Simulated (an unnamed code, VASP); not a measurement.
# ReS in VASP and in the unnamed code

```
CELL_PARAMETERS angstrom
0.00000 2.58294 2.58294
2.58294 0.00000 2.58294
2.58294 2.58294 0.00000
ATOMIC_POSITIONS crystal
Re 0.00000 0.00000 0.00000
S 0.25000 0.25000 0.25000
```

Alike in both runs: task single point; functional PBE; k mesh 12 × 12 × 12; occupations gaussian, width 0.05 eV; collinear spin.

```csv
,VASP,unnamed code
version,VASP 6.6.1,unnamed code
potentials or method,"VASP PAW PBE potentials, release 64 (Re, S)","scalar-relativistic, plane waves, PAW"
plane-wave cutoff (eV),520,420
valence electrons in the cell,13,21
```

```tsv
	VASP	unnamed code	unnamed code less VASP
gap on the k mesh at the Fermi level (eV)	none	none	-
pressure (GPa)	9.7	8.0	-1.72
net moment per atom (μB)	0.01	0.00	-0.005
```

A gap of «none» marks a metal or a gap that the smearing closes. VASP's potentials hold 13 valence electrons a cell and the unnamed code's 21, so a difference there can come from the potentials and not from the codes. The unnamed code's warnings: seeded moment not kept.

Spin-orbit coupling is off throughout.

How long it took:

- unnamed code: 4.9 s of wall time on 2 threads of an Arm Neoverse V2, started by `dft run input.yaml --threads 2 --pin off --max-ram 2662MiB --backend cpu --events-out ev --progress --plain --runs-dir out`.

Each time is that of a single run on a shared host, so it is rough. A time includes anything else that the run computed. The unnamed code was a development build. These times show the scale of the cost.
